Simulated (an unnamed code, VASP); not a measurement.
# One calculation of MgSnO2, two programs

```
Mg Sn O
1.0
     3.89497    0.00000    0.00000
     0.00000    3.89497    0.00000
     0.00000    0.00000    4.94905
Mg Sn O
1 1 2
Direct
  0.50000 0.50000 0.89106
  0.00000 0.00000 0.20949
  0.00000 0.50000 0.98973
  0.50000 0.00000 0.98973
```

Alike in both runs: functional PBE; k mesh 4 × 4 × 3; occupations gaussian, width 0.15 eV; no spin polarisation.

The unnamed code relaxed the structure, and its values are those at the end. VASP's run is a single point on that final structure, the one shown.

```csv
,VASP,unnamed code
version,VASP 6.6.1,unnamed code
potentials or method,"VASP PAW PBE potentials, release 64 (Mg, Sn_d, O)","scalar-relativistic, plane waves, PAW"
plane-wave cutoff (eV),520,420
valence electrons in the cell,28,36
```

VASP gave:

| Quantity | Value |
| --- | --- |
| gap on the k mesh at the Fermi level (eV) | 1.95 |
| least direct gap on the mesh (eV) | 2.39 |
| pressure (GPa) | 0.3 |
| rms of the force components (eV/Å) | 0.028 |

Q: Which values does the unnamed code return?

A: gap on the k mesh at the Fermi level (eV): 1.97; least direct gap on the mesh (eV): 2.40; pressure (GPa): 0.3; rms of the force components (eV/Å): 0.003.

VASP's potentials hold 28 valence electrons a cell and the unnamed code's 36, so a difference there can come from the potentials and not from the codes.

The k mesh is coarse, so the values compare programs but aren't converged.

Cost of the runs:

- unnamed code: 27 s of wall time on 1 thread of an Intel Xeon at 2.7 GHz, started by `dft run input.yaml --threads 1 --pin off --max-ram 2560MiB --backend cpu --events-out ev --progress --plain --runs-dir out`.

Each time is that of a single run on a shared host, so it is rough. The unnamed code's time covers its whole relaxation, of 10 steps. The unnamed code was a development build. These times show the scale of the cost.
